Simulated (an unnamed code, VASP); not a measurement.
**Two plane-wave programs on NiGe**

Contents of INCAR:

```
SYSTEM = NiGe
  ALGO = Fast
  DIPOL = 0.5 0.5 0.497
  EDIFF = 1E-6
  ENCUT = 520
  GGA = PS
  IDIPOL = 3
  ISIF = 2
  ISMEAR = 0
  LASPH = .TRUE.
  LCHARG = .TRUE.
  LDIPOL = .TRUE.
  LELF = .TRUE.
  LREAL = Auto
  LVACPOTAV = .TRUE.
  LVHAR = .TRUE.
  LWAVE = .FALSE.
  NBANDS = 110
  NELM = 60
  PREC = Accurate
  SIGMA = 0.1
```

The input KPOINTS:

```
k-points
0
G
  10 7 1
  0 0 0
```

File POSCAR:

```
NiGe
1.0
    3.4400167570      0.0000000000      0.0000000000
    0.0000000000      5.3107948293      0.0000000000
    0.0000000000      0.0000000000     25.9018652880
Ni Ge
8 8
Direct
    0.2500000000      0.9929865330      0.2895544362
    0.2500000000      0.4929865330      0.3166438570
    0.7500000000      0.5070134670      0.4003429337
    0.7500000000      0.0070134670      0.4274323546
    0.2500000000      0.9929865330      0.5111314313
    0.2500000000      0.4929865330      0.5382208521
    0.7500000000      0.5070134670      0.6219199288
    0.7500000000      0.0070134670      0.6490093497
    0.7500000000      0.1883574517      0.3389067196
    0.2500000000      0.8116425483      0.3780800712
    0.2500000000      0.3116425483      0.4496952171
    0.7500000000      0.6883574517      0.4888685687
    0.7500000000      0.1883574517      0.5604837147
    0.2500000000      0.8116425483      0.5996570663
    0.2500000000      0.3116425483      0.6712722122
    0.7500000000      0.6883574517      0.7104455638
```

Input for the unnamed code:

```yaml
crystal:
  lattice:
    - [3.440016757, 0.0, 0.0]
    - [0.0, 5.3107948293, 0.0]
    - [0.0, 0.0, 25.901865288]
  atoms:
    - { symbol: Ni, position: [0.25, 0.992986533, 0.2895544362] }
    - { symbol: Ni, position: [0.25, 0.492986533, 0.316643857] }
    - { symbol: Ge, position: [0.75, 0.1883574517, 0.3389067196] }
    - { symbol: Ge, position: [0.25, 0.8116425483, 0.3780800712] }
    - { symbol: Ni, position: [0.75, 0.507013467, 0.4003429337] }
    - { symbol: Ni, position: [0.75, 0.007013467, 0.4274323546] }
    - { symbol: Ge, position: [0.25, 0.3116425483, 0.4496952171] }
    - { symbol: Ge, position: [0.75, 0.6883574517, 0.4888685687] }
    - { symbol: Ni, position: [0.25, 0.992986533, 0.5111314313] }
    - { symbol: Ni, position: [0.25, 0.492986533, 0.5382208521] }
    - { symbol: Ge, position: [0.75, 0.1883574517, 0.5604837147] }
    - { symbol: Ge, position: [0.25, 0.8116425483, 0.5996570663] }
    - { symbol: Ni, position: [0.75, 0.507013467, 0.6219199288] }
    - { symbol: Ni, position: [0.75, 0.007013467, 0.6490093497] }
    - { symbol: Ge, position: [0.25, 0.3116425483, 0.6712722122] }
    - { symbol: Ge, position: [0.75, 0.6883574517, 0.7104455638] }
basis:
  ecutwfc: 420
kpoints:
  mp_grid: { grid: [10, 7, 1] }
hamiltonian:
  xc: pbesol
scf:
  occupations: { method: gaussian, width: 0.1 }
output:
  forces: true
  stress: true
  eigenvalues: true
efield:
  axis: 3
  dipole_correction: true
  ramp_width: 0.04
```

Alike in both runs: task single point; functional PBEsol; k mesh 10 × 7 × 1; occupations gaussian, width 0.1 eV; no spin polarisation.

```csv
,VASP,unnamed code
version,VASP 6.6.1,unnamed code
potentials or method,"VASP PAW PBE potentials, release 64 (Ni, Ge_d)","scalar-relativistic, plane waves, PAW"
plane-wave cutoff (eV),520,420
valence electrons in the cell,192,256
```

```tsv
	VASP	unnamed code	unnamed code less VASP
gap on the k mesh at the Fermi level (eV)	none	none	-
rms of the force components (eV/Å)	0.345	0.350	+0.0051
work function, face that differs most (eV)	4.17	4.19	+0.019
```

VASP's potentials were made for PBE, not for PBEsol. A gap of «none» marks a metal or a gap that the smearing closes. The functional is the same, so the differences come from potentials, cutoffs and numerics. VASP's potentials hold 192 valence electrons a cell and the unnamed code's 256, so a difference there can come from the potentials and not from the codes.

Cost of the runs:

|  | unnamed code | VASP |
| --- | --- | --- |
| wall time | 29 s | not given |
| run on | 4 threads | 1 core |
| processor | Intel Xeon 6975P-C (Granite Rapids) | virtual AMD Turin |
| launch command | `dft run input.yaml --threads 4 --pin off --max-ram 10240MiB --backend cpu --events-out ev --progress --plain --runs-dir out` | `mpirun -np 1 vasp_std > vasp.out` |

Each run was timed once on a host shared with other jobs, which can slow it. A time includes anything else that the run computed. The unnamed code was a development build. These times show the scale of the cost.
